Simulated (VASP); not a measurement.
# Al2O3 in VASP: further runs

The runs below take Al2O3 through single point, with PBE.

Program: VASP 6.6.1. These are calculated values, not measurements. Logs are shortened: lines on timing, memory, paths and dates and some standing lists are left out, and cuts for length are marked.

### Step 1. The cell of the first run

It takes space group R-3c (No. 167, trigonal). The conventional cell has a = 4.809 Å, b = 4.809 Å, c = 13.125 Å, α = 90.00°, β = 90.00°, γ = 120.00°. Al (site symmetry 3) has 6 O at 1.87 to 1.99 Å within 2.5 Å. O (site symmetry 2) has 4 Al at 1.87 to 1.99 Å within 2.5 Å.

### Step 2. Single point, PBE

INCAR reads:

```
SYSTEM = Al2O3
PREC = Accurate
ENCUT = 520
EDIFF = 1E-6
ISMEAR = 0
SIGMA = 0.02
LREAL = Auto
LASPH = .TRUE.
NELM = 100
ALGO = Normal
ISIF = 2
LWAVE = .FALSE.
LCHARG = .FALSE.
GGA = PE
NBANDS = 64
```

KPOINTS reads:

```
regular mesh
0
G
  3 3 3
  0 0 0
```

POSCAR reads:

```
Al2O3
1.0
   -4.8085976108      0.0000000000      0.0000000000
   -2.4042988054     -4.1643676875      0.0000000000
   -2.4042988054     -1.3881225625      8.7498234898
Al O
8 12
Direct
    0.4260625533      0.4260625533      0.7218123402
    0.9260625533      0.9260625533      0.2218123402
    0.3239374467      0.3239374467      0.0281876598
    0.8239374467      0.8239374467      0.5281876598
    0.1760625533      0.1760625533      0.4718123402
    0.6760625533      0.6760625533      0.9718123402
    0.0739374467      0.0739374467      0.7781876598
    0.5739374467      0.5739374467      0.2781876598
    0.1811628042      0.8750000000      0.3750000000
    0.6811628042      0.3750000000      0.8750000000
    0.6250000000      0.9311628042      0.1250000000
    0.1250000000      0.4311628042      0.6250000000
    0.8750000000      0.5688371958      0.3750000000
    0.3750000000      0.0688371958      0.8750000000
    0.5688371958      0.1811628042      0.3750000000
    0.0688371958      0.6811628042      0.8750000000
    0.9311628042      0.3188371958      0.1250000000
    0.4311628042      0.8188371958      0.6250000000
    0.3188371958      0.6250000000      0.1250000000
    0.8188371958      0.1250000000      0.6250000000
```

Potentials or basis: VASP PAW PBE potentials, release 64 (Al, O).

Command:

```sh
$ cat potpaw_PBE.64/Al/POTCAR potpaw_PBE.64/O/POTCAR > POTCAR
$ mpirun -np 1 vasp_std > vasp.out
```

OUTCAR:

```text
SYSTEM = Al2O3
   PREC = Accurate
   ENCUT = 520
   EDIFF = 1E-6
   ISMEAR = 0
   LREAL = Auto
   LASPH = .TRUE.
   NELM = 100
   ISIF = 2
   GGA = PE

 ion  position               nearest neighbor table
   1  0.426  0.426  0.722-  18 1.87  20 1.87  12 1.87  10 1.99  16 1.99  14 1.99   3 2.68   7 2.82
                             7 2.82   7 2.82   4 3.25   4 3.25   4 3.25
   2  0.926  0.926  0.222-  17 1.87  19 1.87  11 1.87   9 1.99  15 1.99  13 1.99   4 2.68   8 2.82
                             8 2.82   8 2.82   3 3.25   3 3.25   3 3.25
   3  0.324  0.324  0.028-  17 1.87  11 1.87  19 1.87  14 1.99  16 1.99  10 1.99   1 2.68   6 2.82
                             6 2.82   6 2.82   2 3.25   2 3.25   2 3.25
   4  0.824  0.824  0.528-  18 1.87  12 1.87  20 1.87  13 1.99  15 1.99   9 1.99   2 2.68   5 2.82
                             5 2.82   5 2.82   1 3.25   1 3.25   1 3.25
   5  0.176  0.176  0.472-  15 1.87  13 1.87   9 1.87  12 1.99  18 1.99  20 1.99   7 2.68   4 2.82
                             4 2.82   4 2.82   8 3.25   8 3.25   8 3.25
   6  0.676  0.676  0.972-  16 1.87  14 1.87  10 1.87  11 1.99  17 1.99  19 1.99   8 2.68   3 2.82
                             3 2.82   3 2.82   7 3.25   7 3.25   7 3.25
   7  0.074  0.074  0.778-  16 1.87  10 1.87  14 1.87  20 1.99  18 1.99  12 1.99   5 2.68   1 2.82
                             1 2.82   1 2.82   6 3.25   6 3.25   6 3.25
   8  0.574  0.574  0.278-  15 1.87   9 1.87  13 1.87  19 1.99  17 1.99  11 1.99   6 2.68   2 2.82
                             2 2.82   2 2.82   5 3.25   5 3.25   5 3.25
   9  0.181  0.875  0.375-   8 1.87   5 1.87   2 1.99   4 1.99
[... 18 lines left out ...]
 A1 = (   2.4042988054,  -1.3881225625,   8.7498234898)
 A2 = (   0.0000000000,   2.7762451250,   8.7498234898)
 A3 = (  -2.4042988054,  -1.3881225625,   8.7498234898)

Analysis of symmetry for initial positions (statically):
=====================================================================
 Subroutine PRICEL returns following result:

  LATTYP: Found a trigonal (rhomboedric) cell.
 ALAT       =     5.1814466870
 COS(alpha) =     0.5693694772

  Lattice vectors:

 A1 = (   0.0000000000,   2.7762451250,  -4.3749117449)
 A2 = (   2.4042988054,  -1.3881225625,  -4.3749117449)
 A3 = (  -2.4042988054,  -1.3881225625,  -4.3749117449)

   2 primitive cells build up your supercell.

 Routine SETGRP: Setting up the symmetry group for a
 trigonal (rhombohedral) supercell.

 Subroutine GETGRP returns: Found 12 space group operations
 (whereof  6 operations were pure point group operations)
 out of a pool of 12 trial point group operations.

The static configuration has the point symmetry S_6 .
 The point group associated with its full space group is D_3d.

Analysis of symmetry for dynamics (positions and initial velocities):
=====================================================================
 Subroutine PRICEL returns following result:

  LATTYP: Found a trigonal (rhomboedric) cell.
 ALAT       =     5.1814466870
 COS(alpha) =     0.5693694772

  Lattice vectors:

 A1 = (   0.0000000000,   2.7762451250,  -4.3749117449)
 A2 = (   2.4042988054,  -1.3881225625,  -4.3749117449)
 A3 = (  -2.4042988054,  -1.3881225625,  -4.3749117449)

   2 primitive cells build up your supercell.

 Routine SETGRP: Setting up the symmetry group for a
 trigonal (rhombohedral) supercell.

 Subroutine GETGRP returns: Found 12 space group operations
 (whereof  6 operations were pure point group operations)
 out of a pool of 12 trial point group operations.

The dynamic configuration has the point symmetry S_6 .
 The point group associated with its full space group is D_3d.

 Subroutine INISYM returns: Found 12 space group operations
 (whereof  6 operations are pure point group operations),
 and found     2 'primitive' translations

----------------------------------------------------------------------------------------

                                     Primitive cell

  volume of cell :      87.6066

  direct lattice vectors                    reciprocal lattice vectors
     0.000000000  2.776245125 -4.374911745     0.000000000  0.240132494 -0.076192013
     2.404298805 -1.388122563 -4.374911745     0.207960840 -0.120066247 -0.076192013
    -2.404298805 -1.388122562 -4.374911745    -0.207960840 -0.120066247 -0.076192013

  length of vectors
     5.181446687  5.181446687  5.181446687     0.251930224  0.251930224  0.251930224

[... 23 lines left out ...]
                10          19

----------------------------------------------------------------------------------------

 KPOINTS: regular mesh

Automatic generation of k-mesh.
 Grid dimensions read from file:
 generate k-points for:    3    3    3

 Generating k-lattice:

  Cartesian coordinates                     Fractional coordinates (reciprocal lattice)
    -0.069320280  0.040022082 -0.012698669     0.333333333 -0.000000000 -0.000000000
[... 29 lines left out ...]
   NGXF,Y,Z  is equivalent  to a cutoff of  24.89, 24.89, 25.35 a.u.
 SYSTEM =  Al2O3
   PREC   = accura    normal or accurate (medium, high low for compatibility)
   ISTART =      0    job   : 0-new  1-cont  2-samecut
   ICHARG =      2    charge: 1-file 2-atom 10-const
   ISPIN  =      1    spin polarized calculation?
   LNONCOLLINEAR =      F non collinear calculations
   LSORBIT =      F    spin-orbit coupling
   LASPH  =      T    aspherical Exc in radial PAW
   ENCUT  =  520.0 eV  38.22 Ry    6.18 a.u.   8.94  8.94 17.07*2*pi/ulx,y,z
   NELM   =    100;   NELMIN=  2; NELMDL= -5     # of ELM steps
   EDIFF  = 0.1E-05   stopping-criterion for ELM
   LREAL  =      T    real-space projection
   EDIFFG = 0.1E-04   stopping-criterion for IOM
   NSW    =      0    number of steps for IOM
   IBRION =     -1    ionic relax: 0-MD 1-quasi-New 2-CG
   NFREE  =      0    steps in history (QN), initial steepest desc. (CG)
   ISIF   =      2    stress and relaxation
   ISYM   =      2    0-nonsym 1-usesym 2-fastsym
   POTIM  = 0.5000    time-step for ionic-motion
   TEBEG  =    0.0;   TEEND  =   0.0 temperature during run
   PSTRESS=    0.0 pullay stress
   NELECT =      96.0000    total number of electrons
   NUPDOWN=      -1.0000    fix difference up-down
   EMIN   =  10.00;   EMAX   =-10.00  energy-range for DOS
   EFERMI =   0.00;   METHOD = LEGACY
   ISMEAR =     0;   SIGMA  =   0.02  broadening in eV -4-tet -1-fermi 0-gaus
   EFERMI_NEDOS =   21; number of points for ismear=-14 and -15
   IALGO  =     38    algorithm
   IMIX   =      4    mixing-type and parameters
     AMIX     =   0.40;   BMIX     =  1.00
     AMIX_MAG =   1.60;   BMIX_MAG =  1.00
  volume/ion in A,a.u.               =       8.76        59.12
  Fermi-wavevector in a.u.,A,eV,Ry     =   1.339604  2.531484 24.416170  1.794538
  Thomas-Fermi vector in A             =   2.467982
   LORBIT       =      0    0 simple, 1 ext, 2 COOP (PROOUT), +10 PAW based schemes
   GGA     = PE    functional components
   LHFCALC =     F    Hartree Fock is set to
   AEXX    =    0.0000 exact exchange contribution
   IVDW    =     0    specifies the selected vdW correction
   LEPSILON=     F    determine dielectric tensor
   LRPA    =     F    only Hartree local field effects (RPA)
 non-spin polarized calculation
 Gauss-broadening in eV      SIGMA  =   0.02
  energy-cutoff  :      520.00
  volume of cell :      175.21
 maximum number of plane-waves:      4731
   NGX = 17   NGY = 17   NGZ = 35

 number of electron      96.0000004 magnetization

 Free energy of the ion-electron system (eV)
  ---------------------------------------------------
  ext. energy  EPLUGINS =         0.00000000
  ---------------------------------------------------
  free energy    TOTEN  =      -149.62618604 eV

  energy without entropy =     -149.62618604  energy(sigma->0) =     -149.62618604

 E-fermi :   5.8971     XC(G=0): -11.5377

 val. band max:        5.7985926791   @ k =   0.0000   0.0000   0.0000
 cond. band min:      11.6461533847   @ k =   0.0000   0.0000   0.0000
 fundamental gap:      5.8475607057
 Fermi energy:         5.8971150981

 k-point     1 :       0.0000    0.0000    0.0000
  band No.  band energies     occupation
      1     -13.2138      2.00000
      2     -12.2586      2.00000
      3     -12.2586      2.00000
      4     -10.9938      2.00000
      5     -10.7302      2.00000
      6     -10.7302      2.00000
[... 367 lines left out ...]
     59      16.7186      0.00000
     60      17.0902      0.00000
 [bands above 60 left out]

------------------------ aborting loop because EDIFF is reached ----------------------------------------

  FORCE on cell =-STRESS in cart. coord.  units (eV):
  Direction    XX          YY          ZZ          XY          YZ          ZX
  --------------------------------------------------------------------------------------
  -------------------------------------------------------------------------------------
  Total       -0.1638937     -0.1638937     -0.2657459     -0.0000000     -0.0000000     -0.0000000
  in kB       -1.4986701     -1.4986701     -2.4300227     -0.0000000     -0.0000000     -0.0000000
  external PRESSURE =      -1.8091210 kB  Pullay stress =       0.0000000 kB

 VOLUME and BASIS-vectors are now :
 -----------------------------------------------------------------------------
  energy-cutoff  :      520.00
  volume of cell :      175.21
      direct lattice vectors                 reciprocal lattice vectors
    -4.808597611  0.000000000  0.000000000    -0.207960840  0.120066247 -0.038096007
    -2.404298805 -4.164367688  0.000000000     0.000000000 -0.240132494 -0.038096007
    -2.404298805 -1.388122562  8.749823490     0.000000000  0.000000000  0.114288020

 POSITION                                       TOTAL-FORCE (eV/Angst)
 -----------------------------------------------------------------------------------
     -4.80860     -2.77625      6.31573        -0.000000     -0.000000     -0.008725
     -7.21290     -4.16437      1.94082        -0.000000     -0.000000     -0.008725
     -2.40430     -1.38812      0.24664         0.000000      0.000000      0.008725
     -7.21290     -4.16437      4.62155         0.000000      0.000000      0.008725
     -2.40430     -1.38812      4.12827        -0.000000     -0.000000     -0.008725
     -7.21290     -4.16437      8.50319        -0.000000     -0.000000     -0.008725
[... 12 lines left out ...]
     -3.33638     -2.77625      1.09373         0.000857     -0.000000      0.000000
     -5.74068     -1.38812      5.46864         0.000857     -0.000000      0.000000
 -----------------------------------------------------------------------------------
    total drift:                               -0.000002     -0.000001      0.000002

  FREE ENERGIE OF THE ION-ELECTRON SYSTEM (eV)
  ---------------------------------------------------
  free  energy   TOTEN  =      -149.6261860413 eV

  energy  without entropy=     -149.6261860413  energy(sigma->0) =     -149.62618604
```

Wall time 77 s (1 thread of Intel Xeon Platinum 8559C (Emerald Rapids), shared host); peak memory 0.29 GiB.

Results:

```yaml
Free_energy: -149.6262 eV
Pressure: -0.2 GPa
Largest_force: 0.009 eV/Å
Band_gap_on_the_k_mesh: 5.85 eV
```

Forces in eV/Å, atoms in the order of the input:
```
Al   0.000  0.000 -0.009
Al   0.000  0.000 -0.009
Al   0.000  0.000  0.009
Al   0.000  0.000  0.009
Al   0.000  0.000 -0.009
Al   0.000  0.000 -0.009
Al   0.000  0.000  0.009
Al   0.000  0.000  0.009
O   -0.001  0.000  0.000
O   -0.001  0.000  0.000
O    0.000 -0.001  0.000
O    0.000 -0.001  0.000
O    0.000  0.001  0.000
O    0.000  0.001  0.000
O    0.000 -0.001  0.000
O    0.000 -0.001  0.000
O    0.000  0.001  0.000
O    0.000  0.001  0.000
O    0.001  0.000  0.000
O    0.001  0.000  0.000
```

Stress tensor (GPa, compression positive):
```
-0.15  0.00  0.00
 0.00 -0.15  0.00
 0.00  0.00 -0.24
```

Caveat: the k points lie up to 0.51 Å⁻¹ apart.

### Step 3. Single point, PBE

INCAR reads:

```
  ALGO = Normal
  EDIFF = 1E-6
  ENCUT = 520
  GGA = PE
  ISIF = 2
  ISMEAR = 0
  LASPH = T
  LCHARG = F
  LREAL = F
  LWAVE = F
  NBANDS = 35
  NELM = 80
  PREC = Accurate
  SIGMA = 0.02
```

KPOINTS reads:

```
k-points
0
Gamma
  6 6 6
```

POSCAR reads:

```
Al2O3
1.0
    2.4042988054      1.3881225625      4.3749117449
   -2.4042988054      1.3881225625      4.3749117449
    0.0000000000     -2.7762451250      4.3749117449
Al O
4 6
Direct
    0.1478748935      0.1478748935      0.1478748935
    0.3521251065      0.3521251065      0.3521251065
    0.6478748935      0.6478748935      0.6478748935
    0.8521251065      0.8521251065      0.8521251065
    0.9438371958      0.5561628042      0.2500000000
    0.4438371958      0.7500000000      0.0561628042
    0.5561628042      0.2500000000      0.9438371958
    0.2500000000      0.9438371958      0.5561628042
    0.7500000000      0.0561628042      0.4438371958
    0.0561628042      0.4438371958      0.7500000000
```

Potentials or basis: VASP PAW PBE potentials, release 64 (Al, O).

Command:

```sh
$ cat potpaw_PBE.64/Al/POTCAR potpaw_PBE.64/O/POTCAR > POTCAR
$ mpirun -np 1 vasp_std > vasp.out
```

Wall time 82 s (1 thread of Intel Xeon Platinum 8559C (Emerald Rapids), shared host); peak memory 0.26 GiB.

The run converged. Its results:

```
Free energy            : -74.8122 eV
Pressure               : -0.1 GPa
Largest force          : 0.008 eV/Å
Band gap on the k mesh : 5.85 eV, direct
```

Forces in eV/Å, atoms in the order of the input:
```
Al   0.000  0.000 -0.008
Al   0.000  0.000  0.008
Al   0.000  0.000 -0.008
Al   0.000  0.000  0.008
O   -0.002  0.000  0.000
O   -0.001 -0.001  0.000
O    0.001  0.001  0.000
O    0.001 -0.001  0.000
O   -0.001  0.001  0.000
O    0.002  0.000  0.000
```

Levels at points of the mesh, in eV from the valence-band top:
| k point | band 21 | band 22 | band 23 | band 24 | band 25 | band 26 | band 27 | band 28 |
| --- | --- | --- | --- | --- | --- | --- | --- | --- |
| (0.00, 0.00, 0.00) | -0.46 | -0.03 | -0.03 | 0.00 | 5.85 | 8.90 | 10.36 | 11.27 |
| (0.50, 0.00, 0.00) | -0.86 | -0.86 | -0.25 | -0.25 | 9.13 | 9.13 | 9.35 | 9.35 |
| (0.50, 0.50, 0.00) | -0.97 | -0.87 | -0.70 | -0.23 | 9.35 | 9.49 | 9.61 | 10.14 |
| (0.50, 0.50, 0.50) | -0.35 | -0.35 | -0.35 | -0.35 | 8.35 | 8.35 | 10.84 | 10.84 |

### Step 4. Single point, PBE

INCAR reads:

```
SYSTEM = Al2O3
PREC = Accurate
ENCUT = 520
EDIFF = 1E-6
ISMEAR = 0
SIGMA = 0.02
LREAL = .FALSE.
LASPH = .TRUE.
NELM = 60
ALGO = Normal
ISIF = 2
LWAVE = .FALSE.
LCHARG = .FALSE.
GGA = PE
NBANDS = 35
```

KPOINTS reads:

```
Automatic mesh
0
G
  6 6 6
  0 0 0
```

POSCAR is that of step 3.

Command:

```sh
$ cat potpaw_PBE.64/Al/POTCAR potpaw_PBE.64/O/POTCAR > POTCAR
$ mpirun -np 1 vasp_std > vasp.out
```

Run time: 74 s. Hardware: 1 thread of Intel Xeon Platinum 8559C (Emerald Rapids), shared host; peak memory 0.25 GiB.

Results (log left out):

```yaml
Free_energy: -74.8122 eV
Pressure: -0.1 GPa
Largest_force: 0.008 eV/Å
Band_gap_on_the_k_mesh: 5.85 eV, direct
```

Forces in eV/Å, atoms in the order of the input:
```
Al   0.000  0.000 -0.008
Al   0.000  0.000  0.008
Al   0.000  0.000 -0.008
Al   0.000  0.000  0.008
O   -0.002  0.000  0.000
O   -0.001 -0.001  0.000
O    0.001  0.001  0.000
O    0.001 -0.001  0.000
O   -0.001  0.001  0.000
O    0.002  0.000  0.000
```

Levels at points of the mesh, in eV from the valence-band top:
| k point | band 20 | band 21 | band 22 | band 23 | band 24 | band 25 | band 26 | band 27 | band 28 | band 29 |
| --- | --- | --- | --- | --- | --- | --- | --- | --- | --- | --- |
| (0.00, 0.00, 0.00) | -0.46 | -0.46 | -0.03 | -0.03 | 0.00 | 5.85 | 8.90 | 10.36 | 11.27 | 11.27 |
| (0.50, 0.00, 0.00) | -1.28 | -0.86 | -0.86 | -0.25 | -0.25 | 9.13 | 9.13 | 9.35 | 9.35 | 11.60 |
| (0.50, 0.50, 0.00) | -1.25 | -0.97 | -0.87 | -0.70 | -0.23 | 9.35 | 9.49 | 9.61 | 10.14 | 10.90 |
| (0.50, 0.50, 0.50) | -1.92 | -0.35 | -0.35 | -0.35 | -0.35 | 8.35 | 8.35 | 10.84 | 10.84 | 12.08 |

Expect the measured gap to be larger: semilocal functionals such as PBE lack the derivative discontinuity.

### Step 5. Single point, PBE

INCAR reads:

```
SYSTEM = Al2O3
  PREC = Accurate
  ENCUT = 520
  EDIFF = 1E-6
  ISMEAR = 0
  SIGMA = 0.02
  LREAL = Auto
  LASPH = .True.
  NELM = 60
  ALGO = Normal
  ISIF = 2
  LWAVE = .False.
  LCHARG = .True.
  GGA = PE
  LELF = .True.
  LVHAR = .True.
  NBANDS = 64
```

KPOINTS reads:

```
regular mesh
0
Gamma
  3 3 3
  0 0 0
```

POSCAR reads:

```
Al2O3
1.0
   -4.8085976108      0.0000000000      0.0000000000
   -2.4042988054     -4.1643676875      0.0000000000
   -2.4042988054     -1.3881225625      8.7498234898
Al O
8 12
Direct
    0.4280750192      0.4242763988      0.7225343881
    0.9278590575      0.9243256803      0.2224875048
    0.3257546489      0.3221972579      0.0291372597
    0.8257829058      0.8219926816      0.5291610195
    0.1779370884      0.1741649359      0.4724156488
    0.6780512376      0.6743310192      0.9724670246
    0.0759862150      0.0721053737      0.7790586726
    0.5756705306      0.5720266588      0.2790830712
    0.1828953975      0.8729130442      0.3759166261
    0.6831512781      0.3731969702      0.8758668477
    0.6266054602      0.9293470274      0.1260035050
    0.1268671377      0.4293200993      0.6259806978
    0.8766250061      0.5669135981      0.3759845581
    0.3768926052      0.0671675139      0.8759537727
    0.5706812101      0.1792086118      0.3759001011
    0.0708746387      0.6793687701      0.8759809872
    0.9329329051      0.3170939775      0.1259189528
    0.4329998391      0.8170961030      0.6259576355
    0.3206924257      0.6230930569      0.1259273103
    0.8208209322      0.1230064876      0.6258955954
```

Command:

```sh
$ cat potpaw_PBE.64/Al/POTCAR potpaw_PBE.64/O/POTCAR > POTCAR
$ mpirun -np 1 vasp_std > vasp.out
```

Run time: 2.3 min. Hardware: 1 thread of Intel Xeon Platinum 8559C (Emerald Rapids), shared host; peak memory 0.32 GiB.

It converged, with:

* Free energy: -149.6262 eV
* Pressure: -0.2 GPa
* Largest force: 0.025 eV/Å
* Band gap on the k mesh: 5.85 eV

Forces in eV/Å, atoms in the order of the input:
```
Al  -0.003  0.000  0.010
Al  -0.001  0.002  0.018
Al   0.004  0.006 -0.002
Al   0.003  0.003 -0.005
Al  -0.006 -0.006  0.023
Al  -0.004 -0.004  0.018
Al   0.006 -0.004  0.005
Al  -0.001 -0.002  0.005
O   -0.007 -0.005 -0.005
O    0.000  0.004 -0.001
O   -0.005 -0.001 -0.012
O    0.002  0.000 -0.011
O   -0.003  0.001 -0.011
O    0.005  0.007 -0.008
O    0.003 -0.003 -0.004
O    0.007 -0.003 -0.008
O   -0.002  0.006 -0.004
O   -0.001  0.008 -0.006
O    0.002 -0.004 -0.003
O    0.001 -0.006  0.000
```

Stress tensor (GPa, compression positive):
```
-0.12  0.02 -0.01
 0.02 -0.12  0.00
-0.01  0.00 -0.26
```

Levels at points of the mesh, in eV from the valence-band top:
| k point | band 45 | band 46 | band 47 | band 48 | band 49 | band 50 | band 51 | band 52 |
| --- | --- | --- | --- | --- | --- | --- | --- | --- |
| (0.00, 0.00, 0.00) | -0.35 | -0.03 | -0.03 | 0.00 | 5.85 | 8.35 | 8.35 | 8.90 |

Caveat: the k points lie up to 0.51 Å⁻¹ apart.
